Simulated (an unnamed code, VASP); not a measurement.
## Ta2N in VASP and in the unnamed code

Contents of INCAR:

```
SYSTEM = Ta2N
  PREC = Accurate
  ENCUT = 520
  EDIFF = 1E-6
  ISMEAR = 0
  SIGMA = 0.15
  LREAL = .FALSE.
  LASPH = .TRUE.
  NELM = 80
  ALGO = Normal
  ISIF = 2
  LWAVE = .FALSE.
  LCHARG = .FALSE.
  NBANDS = 50
```

The input KPOINTS:

```
regular mesh
0
G
  9 9 8
  0 0 0
```

POSCAR

```
Ta2N
1.0
    5.2288597096      0.0000000000      0.0000000000
   -2.6144298548      4.5283253413      0.0000000000
    0.0000000000      0.0000000000      4.8835331142
Ta N
6 3
Direct
    0.7147405334      0.7147405334      0.7526041962
    0.0000000000      0.2852594666      0.7526041962
    0.2852594666      0.0000000000      0.7526041962
    0.2852594666      0.2852594666      0.2473958038
    0.0000000000      0.7147405334      0.2473958038
    0.7147405334      0.0000000000      0.2473958038
    0.6666666667      0.3333333333      0.5000000000
    0.3333333333      0.6666666667      0.5000000000
    0.0000000000      0.0000000000      0.0000000000
```

Input for the unnamed code:

```yaml
crystal:
  lattice:
    - [5.2288597096, 0.0, 0.0]
    - [-2.6144298548, 4.5283253413, 0.0]
    - [0.0, 0.0, 4.8835331142]
  atoms:
    - { symbol: Ta, position: [0.7147405334, 0.7147405334, 0.7526041962] }
    - { symbol: Ta, position: [0.0, 0.2852594666, 0.7526041962] }
    - { symbol: Ta, position: [0.2852594666, 0.0, 0.7526041962] }
    - { symbol: Ta, position: [0.2852594666, 0.2852594666, 0.2473958038] }
    - { symbol: Ta, position: [0.0, 0.7147405334, 0.2473958038] }
    - { symbol: Ta, position: [0.7147405334, 0.0, 0.2473958038] }
    - { symbol: "N", position: [0.6666666667, 0.3333333333, 0.5] }
    - { symbol: "N", position: [0.3333333333, 0.6666666667, 0.5] }
    - { symbol: "N", position: [0.0, 0.0, 0.0] }
basis:
  ecutwfc: 520.0
kpoints:
  mp_grid: { grid: [9, 9, 8] }
hamiltonian:
  xc: lda
  pseudopotentials: { kind: paw, paw: { folder: soft_1 } }
scf:
  occupations: { method: gaussian, width: 0.15 }
output:
  forces: true
  stress: true
  eigenvalues: true
```

Alike in both runs: task single point; functional LDA; k mesh 9 × 9 × 8; occupations gaussian, width 0.15 eV; no spin polarisation.

```csv
,VASP,unnamed code
version,VASP 6.6.1,unnamed code
potentials or method,"VASP PAW LDA potentials, release 64 (Ta_pv, N), cutoff 520 eV","scalar-relativistic, plane waves, PAW"
valence electrons in the cell,81,93
```

```tsv
	VASP	unnamed code	unnamed code less VASP
gap on the k mesh at the Fermi level (eV)	none	none	-
rms of the force components (eV/Å)	4.759	4.707	-0.0522
```

LDA's correlation is that of Perdew and Zunger in VASP and of Perdew and Wang (1992) in the unnamed code. Atom by atom the forces differ by 0.052 eV/Å (rms over components). A gap of «none» marks a metal or a gap that the smearing closes. VASP's potentials hold 81 valence electrons a cell and the unnamed code's 93, so a difference there can come from the potentials and not from the codes.

Neither program's run includes spin-orbit coupling.

How long it took:

- unnamed code: 9.7 s of wall time on 4 threads of an AMD EPYC 7R43 (Zen 3), started by `dft run input.yaml --threads 4 --pin off --max-ram 8192MiB --backend cpu --events-out ev --progress --plain --runs-dir out`.

Each run was timed once on a shared host, so it is rough. A time includes anything else that the run computed. The unnamed code was a development build.
